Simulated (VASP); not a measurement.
Set up this calculation in VASP 6.6.1, as the native input.

```
Task                   : single point
Functional             : PBEsol
Potentials or basis    : VASP PAW PBE potentials, release 64 (C, W_sv)
Cutoff                 : 520 eV
k mesh                 : 2 × 4 × 2
Occupations            : fermi-dirac, width 0.1 eV
Spin                   : no spin polarisation
Dipole correction      : no
Further INCAR settings : ALGO = Normal; EDIFF = 1e-06; NBANDS = 38
```

The structure of W3C4 lies in POSCAR:

```
W3C4
1.0
    5.8130000000      0.0000000000      0.0000000000
   -1.4532500000      2.5171030000      0.0000000000
    0.0000000000      0.0000000000      5.6732000000
C W
4 3
Direct
    0.3333333002      0.3333332009      0.2500000000
    0.3333333002      0.3333332009      0.7500000000
    0.8333333002      0.3333332009      0.2500000000
    0.8333333002      0.3333332009      0.7500000000
   -0.0036518226     -0.0036545982      0.4166651978
    0.5000000000      0.0000000000      0.0000000000
    0.5000000000      0.0000000000      0.5000000000
```

These files were run (other wordings do the same):

INCAR

```
SYSTEM = W3C4
ALGO = Normal ; EDIFF = 1E-6
ENCUT = 520 ; GGA = PS
GGA_COMPAT = .FALSE. ; ISIF = 2
ISMEAR = -1 ; LASPH = .TRUE.
LCHARG = .FALSE. ; LREAL = .FALSE.
LWAVE = .FALSE. ; NBANDS = 38
NELM = 120 ; PREC = Accurate
SIGMA = 0.1
```

KPOINTS

```
k-points
0
G
  2 4 2
  0 0 0
```

Potentials or basis: VASP PAW PBE potentials, release 64 (C, W_sv).

Command:

```sh
$ cat potpaw_PBE.64/C/POTCAR potpaw_PBE.64/W_sv/POTCAR > POTCAR
$ mpirun -np 1 vasp_std > vasp.out
```

It gave:

```yaml
Pressure: -5.4 GPa
Largest_force: 6.227 eV/Å
Band_gap_on_the_k_mesh: zero (bands 29 and 30 overlap by 0.93 eV)
```

Caveat: the k points lie up to 0.62 Å⁻¹ apart, too coarse for converged energies and pressures of a metal; the PAW data sets were made with another functional, which shifts forces and pressure a little; spin-orbit coupling is left out, which moves the levels of the heavy elements.

Run time: 23 s on 1 thread of Intel Xeon 8481C, on a shared host, peak memory 0.22 GiB.
